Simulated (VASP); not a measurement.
# TaCuO2 (R-3m) in VASP: single point with PBE+U

Aim: the single point of TaCuO2 with PBE+U.

Program: VASP 6.6.1. These are calculated values, not measurements. Logs are shortened: lines on timing, memory, paths and dates and some standing lists are left out, and cuts for length are marked.

## (1) The cell of the first run

Symmetry: R-3m, No. 166, trigonal system. The conventional cell has a = 3.078 Å, b = 3.078 Å, c = 17.117 Å, α = 90.00°, β = 90.00°, γ = 120.00°. Ta (site symmetry -3m) has 6 O at 1.96 Å within 2.6 Å. Within 2.7 Å of Cu (site symmetry -3m) lie 2 O at 2.04 Å. Within 2.6 Å of O (site symmetry 3m) lie 3 Ta at 1.96 Å and 1 Cu at 2.04 Å and 3 O at 2.41 Å.

## (2) Single point, PBE+U

Contents of POSCAR:

```
TaCuO2
1.0
    3.0783470000      0.0000000000      0.0000000000
   -1.5391730000      2.6659310000      0.0000000000
    0.0000000000     -1.7772840000      5.7058080000
Ta Cu O
1 1 2
Direct
    0.5000000000      0.0000000000      0.5000000000
    0.0000000000      0.0000000000      0.0000000000
    0.1190000000      0.2380000000      0.3570000000
    0.8810000000      0.7620000000      0.6430000000
```

Contents of INCAR.step1:

```
SYSTEM = TaCuO2
PREC = Accurate
ENCUT = 610
EDIFF = 1E-6
ISMEAR = 0
SIGMA = 0.085
LREAL = .FALSE.
LASPH = .TRUE.
NELM = 200
ALGO = Normal
ISIF = 2
LWAVE = .FALSE.
LCHARG = .TRUE.
LMAXMIX = 4
LDAU = .TRUE.
LDAUTYPE = 1
LDAUL = -1 2 -1
LDAUU = 0 7.8 0
LDAUJ = 0 0.69 0
LDAUPRINT = 1
GGA = PE
NBANDS = 30
GGA_COMPAT = .FALSE.
NEDOS = 2001
LORBIT = 11
```

Contents of KPOINTS.step1:

```
regular mesh
0
G
  10 10 10
  0 0 0
```

Contents of INCAR.step2:

```
SYSTEM = TaCuO2
PREC = Accurate
ENCUT = 610
EDIFF = 1E-6
ISMEAR = -5
SIGMA = 0.085
LREAL = .FALSE.
LASPH = .TRUE.
NELM = 200
ALGO = Normal
ISIF = 2
LWAVE = .FALSE.
LCHARG = .FALSE.
LMAXMIX = 4
LDAU = .TRUE.
LDAUTYPE = 1
LDAUL = -1 2 -1
LDAUU = 0 7.8 0
LDAUJ = 0 0.69 0
LDAUPRINT = 1
GGA = PE
LORBIT = 11
NBANDS = 30
NEDOS = 2001
ICHARG = 11
GGA_COMPAT = .FALSE.
```

Contents of KPOINTS.step2:

```
regular mesh
0
G
  15 15 15
  0 0 0
```

Potentials or basis: VASP PAW PBE potentials, release 64 (Ta_sv_GW, Cu_sv_GW, O).

Launch:

```console
$ cat potpaw_PBE.64/Ta_sv_GW/POTCAR potpaw_PBE.64/Cu_sv_GW/POTCAR potpaw_PBE.64/O/POTCAR > POTCAR
$ cp INCAR.step1 INCAR
$ cp KPOINTS.step1 KPOINTS
$ mpirun -np 1 vasp_std > vasp.out
$ cp INCAR.step2 INCAR
$ cp KPOINTS.step2 KPOINTS
$ mpirun -np 1 vasp_std > vasp.out
```

OUTCAR:

```text
SYSTEM = TaCuO2
   PREC = Accurate
   ENCUT = 610
   EDIFF = 1E-6
   ISMEAR = -5
   LREAL = .FALSE.
   LASPH = .TRUE.
   NELM = 200
   ISIF = 2
   GGA = PE
   LORBIT = 11
   ICHARG = 11

 ion  position               nearest neighbor table
   1  0.500  0.000  0.500-   3 1.96   4 1.96   3 1.96   4 1.96   3 1.96   4 1.96
   2  0.000  0.000  0.000-   3 2.04   4 2.04
   3  0.119  0.238  0.357-   1 1.96   1 1.96   1 1.96   2 2.04
   4  0.881  0.762  0.643-   1 1.96   1 1.96   1 1.96   2 2.04

  LATTYP: Found a trigonal (rhomboedric) cell.
 ALAT       =     5.9762014147
 COS(alpha) =     0.8673351873

  Lattice vectors:

 A1 = (   0.0000000000,  -1.7772840000,   5.7058080000)
 A2 = (   1.5391740000,   0.8886470000,   5.7058080000)
 A3 = (  -1.5391730000,   0.8886470000,   5.7058080000)

Analysis of symmetry for initial positions (statically):
=====================================================================
 Subroutine PRICEL returns:
 Original cell was already a primitive cell.

 Routine SETGRP: Setting up the symmetry group for a
 trigonal (rhombohedral) supercell.

 Subroutine GETGRP returns: Found 12 space group operations
 (whereof 12 operations were pure point group operations)
 out of a pool of 12 trial point group operations.

The static configuration has the point symmetry D_3d.

Analysis of symmetry for dynamics (positions and initial velocities):
=====================================================================
 Subroutine PRICEL returns:
 Original cell was already a primitive cell.

 Routine SETGRP: Setting up the symmetry group for a
 trigonal (rhombohedral) supercell.

 Subroutine GETGRP returns: Found 12 space group operations
 (whereof 12 operations were pure point group operations)
 out of a pool of 12 trial point group operations.

The dynamic configuration has the point symmetry D_3d.

 Subroutine INISYM returns: Found 12 space group operations
 (whereof 12 operations are pure point group operations),
 and found     1 'primitive' translations

----------------------------------------------------------------------------------------

                                     Primitive cell

  volume of cell :      46.8256

  direct lattice vectors                    reciprocal lattice vectors
     3.078347000  0.000000000  0.000000000     0.324849668  0.187551680  0.058419877
    -1.539173000  2.665931000  0.000000000     0.000000000  0.375103482  0.116839791
     0.000000000 -1.777284000  5.705808000     0.000000000  0.000000000  0.175260016

  length of vectors
     3.078347000  3.078350471  5.976201415     0.379625896  0.392879318  0.175260016

  position of ions in fractional coordinates (direct lattice)
     0.500000000  1.000000000  0.500000000
     0.000000000  0.000000000  0.000000000
     0.119000000  0.238000000  0.357000000
     0.881000000  0.762000000  0.643000000

  ion indices of the primitive-cell ions
   primitive index   ion index
                 1           1
                 2           2
                 3           3
                 4           4

----------------------------------------------------------------------------------------

 KPOINTS: regular mesh

Automatic generation of k-mesh.
 Grid dimensions read from file:
 generate k-points for:   15   15   15

 Generating k-lattice:

  Cartesian coordinates                     Fractional coordinates (reciprocal lattice)
     0.021656645  0.012503445  0.003894658     0.066666667  0.000000000  0.000000000
     0.000000000  0.025006899  0.007789319     0.000000000  0.066666667 -0.000000000
     0.000000000  0.000000000  0.011684001     0.000000000  0.000000000  0.066666667

  Length of vectors
[... 56 lines left out ...]
   NELM   =    200;   NELMIN=  2; NELMDL=  0     # of ELM steps
   EDIFF  = 0.1E-05   stopping-criterion for ELM
   LREAL  =      F    real-space projection
   EDIFFG = 0.1E-04   stopping-criterion for IOM
   NSW    =      0    number of steps for IOM
   IBRION =     -1    ionic relax: 0-MD 1-quasi-New 2-CG
   NFREE  =      0    steps in history (QN), initial steepest desc. (CG)
   ISIF   =      2    stress and relaxation
   ISYM   =      2    0-nonsym 1-usesym 2-fastsym
   POTIM  = 0.5000    time-step for ionic-motion
   TEBEG  =    0.0;   TEEND  =   0.0 temperature during run
   PSTRESS=    0.0 pullay stress
   NELECT =      44.0000    total number of electrons
   NUPDOWN=      -1.0000    fix difference up-down
   EMIN   =  10.00;   EMAX   =-10.00  energy-range for DOS
   EFERMI =   0.00;   METHOD = LEGACY
   ISMEAR =    -5;   SIGMA  =   0.09  broadening in eV -4-tet -1-fermi 0-gaus
   EFERMI_NEDOS =   21; number of points for ismear=-14 and -15
   IALGO  =     38    algorithm
   IMIX   =      4    mixing-type and parameters
     AMIX     =   0.40;   BMIX     =  1.00
     AMIX_MAG =   1.60;   BMIX_MAG =  1.00
  volume/ion in A,a.u.               =      11.71        79.00
  Fermi-wavevector in a.u.,A,eV,Ry     =   1.603484  3.030145 34.982749  2.571160
  Thomas-Fermi vector in A             =   2.700139
   LORBIT       =     11    0 simple, 1 ext, 2 COOP (PROOUT), +10 PAW based schemes
 LDA+U is selected, type is set to LDAUTYPE =  1
   angular momentum for each species LDAUL =    -1    2   -1
   U (eV)           for each species LDAUU =   0.0  7.8  0.0
   J (eV)           for each species LDAUJ =   0.0  0.7  0.0
   GGA     = PE    functional components
   LHFCALC =     F    Hartree Fock is set to
   AEXX    =    0.0000 exact exchange contribution
   IVDW    =     0    specifies the selected vdW correction
   LEPSILON=     F    determine dielectric tensor
   LRPA    =     F    only Hartree local field effects (RPA)
 non-spin polarized calculation
 Fermi weights with tetrahedron method with Bloechl corrections
  energy-cutoff  :      610.00
  volume of cell :       46.83
 maximum number of plane-waves:      1621
 NGX is ok and might be reduce to    28

atom =   2  type =  2  l = 2

 onsite density matrix

spin component  1

  0.9227  0.0000 -0.0000  0.0012  0.0000
  0.0000  0.9299  0.0000  0.0000  0.0012
 -0.0000  0.0000  0.9064  0.0000  0.0000
  0.0012  0.0000  0.0000  0.9299  0.0000
  0.0000  0.0012  0.0000  0.0000  0.9227

spin component  2

  0.9227  0.0000 -0.0000  0.0012  0.0000
  0.0000  0.9299  0.0000  0.0000  0.0012
 -0.0000  0.0000  0.9064  0.0000  0.0000
  0.0012  0.0000  0.0000  0.9299  0.0000
  0.0000  0.0012  0.0000  0.0000  0.9227

 occupancies and eigenvectors

  o =  0.9064  v =  0.0000 -0.0000  1.0000 -0.0000 -0.0001  0.0000  0.0000  0.0000  0.0000  0.0000      0.0000  0.0000  0.0000  0.0000  0.0000  0.0000  0.0000  0.0000  0.0000  0.0000
  o =  0.9064  v =  0.0000  0.0000  0.0000  0.0000  0.0000  0.0000 -0.0000  1.0000 -0.0000 -0.0001      0.0000  0.0000  0.0000  0.0000  0.0000  0.0000  0.0000  0.0000  0.0000  0.0000
  o =  0.9225  v =  0.9861 -0.0049 -0.0000 -0.1632  0.0295  0.0000  0.0000  0.0000  0.0000  0.0000      0.0000  0.0000  0.0000  0.0000  0.0000  0.0000  0.0000  0.0000  0.0000  0.0000
  o =  0.9225  v =  0.0000  0.0000  0.0000  0.0000  0.0000  0.9861 -0.0049 -0.0000 -0.1632  0.0295      0.0000  0.0000  0.0000  0.0000  0.0000  0.0000  0.0000  0.0000  0.0000  0.0000
  o =  0.9225  v =  0.0000  0.0000  0.0000  0.0000  0.0000  0.0295  0.1630 -0.0001 -0.0049 -0.9862      0.0000  0.0000  0.0000  0.0000  0.0000  0.0000  0.0000  0.0000  0.0000  0.0000
  o =  0.9225  v =  0.0295  0.1630 -0.0001 -0.0049 -0.9862  0.0000  0.0000  0.0000  0.0000  0.0000      0.0000  0.0000  0.0000  0.0000  0.0000  0.0000  0.0000  0.0000  0.0000  0.0000
  o =  0.9301  v =  0.1628 -0.0714 -0.0000  0.9840 -0.0118  0.0000  0.0000  0.0000  0.0000  0.0000      0.0000  0.0000  0.0000  0.0000  0.0000  0.0000  0.0000  0.0000  0.0000  0.0000
  o =  0.9301  v =  0.0000  0.0000  0.0000  0.0000  0.0000  0.1628 -0.0714 -0.0000  0.9840 -0.0118      0.0000  0.0000  0.0000  0.0000  0.0000  0.0000  0.0000  0.0000  0.0000  0.0000
  o =  0.9301  v =  0.0000  0.0000  0.0000  0.0000  0.0000 -0.0118 -0.9840 -0.0000 -0.0714 -0.1626      0.0000  0.0000  0.0000  0.0000  0.0000  0.0000  0.0000  0.0000  0.0000  0.0000
  o =  0.9301  v = -0.0118 -0.9840 -0.0000 -0.0714 -0.1626  0.0000  0.0000  0.0000  0.0000  0.0000      0.0000  0.0000  0.0000  0.0000  0.0000  0.0000  0.0000  0.0000  0.0000  0.0000

 number of electron      43.9999985 magnetization

 Free energy of the ion-electron system (eV)
  ---------------------------------------------------
  ext. energy  EPLUGINS =         0.00000000
  ---------------------------------------------------
  free energy    TOTEN  =       -28.95320037 eV

  energy without entropy =      -28.95320037  energy(sigma->0) =      -28.95320037

 E-fermi :   8.7900     XC(G=0): -12.0173

 val. band max:        8.8559992626   @ k =   0.2000   0.2667   0.1333
 cond. band min:       8.7816179564   @ k =   0.0000   0.0000   0.4667
 fundamental gap:     -0.0743813062
 Fermi energy:         8.7899943756

 k-point     1 :       0.0000    0.0000    0.0000
  band No.  band energies     occupation
      1    -101.3726      2.00000
      2     -61.3424      2.00000
      3     -58.8971      2.00000
      4     -58.8276      2.00000
      5     -58.8275      2.00000
      6     -27.9101      2.00000
[... 781 lines left out ...]
     29      17.2350      0.00000
     30      19.6127      0.00000

 [... further k-points ...]

------------------------ aborting loop because EDIFF is reached ----------------------------------------

  FORCE on cell =-STRESS in cart. coord.  units (eV):
  Direction    XX          YY          ZZ          XY          YZ          ZX
  --------------------------------------------------------------------------------------
  -------------------------------------------------------------------------------------
  Total       15.2342131     15.2342622      9.4821347      0.0000029      0.0000055      0.0000006
  in kB      521.2510913    521.2527714    324.4390131      0.0000978      0.0001895      0.0000190
  external PRESSURE =     455.6476253 kB  Pullay stress =       0.0000000 kB

 VOLUME and BASIS-vectors are now :
 -----------------------------------------------------------------------------
  energy-cutoff  :      610.00
  volume of cell :       46.83
      direct lattice vectors                 reciprocal lattice vectors
     3.078347000  0.000000000  0.000000000     0.324849668  0.187551680  0.058419877
    -1.539173000  2.665931000  0.000000000     0.000000000  0.375103482  0.116839791
     0.000000000 -1.777284000  5.705808000     0.000000000  0.000000000  0.175260016

 POSITION                                       TOTAL-FORCE (eV/Angst)
 -----------------------------------------------------------------------------------
      1.53917     -0.88864      2.85290         0.000000      0.000000     -0.000000
      0.00000      0.00000      0.00000        -0.000000      0.000000     -0.000000
      0.00000      0.00000      2.03697        -0.000000     -0.000002     -2.795275
      1.53917      0.88865      3.66883         0.000000      0.000002      2.795275
 -----------------------------------------------------------------------------------
    total drift:                                0.000000     -0.000000      0.000000

  FREE ENERGIE OF THE ION-ELECTRON SYSTEM (eV)
  ---------------------------------------------------
  free  energy   TOTEN  =       -28.9532003683 eV

  energy  without entropy=      -28.9532003683  energy(sigma->0) =      -28.95320037

 total charge

# of ion       s       p       d       f       tot
--------------------------------------------------
    1        3.148   6.098   2.433   0.289  11.967
    2        2.203   6.220   9.196   0.003  17.623
    3        1.578   3.625   0.000   0.000   5.203
    4        1.578   3.625   0.000   0.000   5.203
--------------------------------------------------
tot          8.507  19.569  11.629   0.292  39.996
```

Run time: 6.4 min. Hardware: 1 thread of Intel Xeon 6975P-C (Granite Rapids), shared host; peak memory 0.76 GiB.

What came out:

```yaml
Valence_electrons_inside_the_program's_atomic_spheres: Ta 11.97; Cu 17.62; O 5.20
```

Eigenvalues of the final occupation matrices:
```
    site  spin  trace               eigenvalues
site 2 d     1   4.61  0.91 0.92 0.92 0.93 0.93
site 2 d     2   4.61  0.91 0.92 0.92 0.93 0.93
```

Caveat: spin-orbit coupling is left out, which moves the levels of the heavy elements; U without spin polarisation on a metal has little footing.
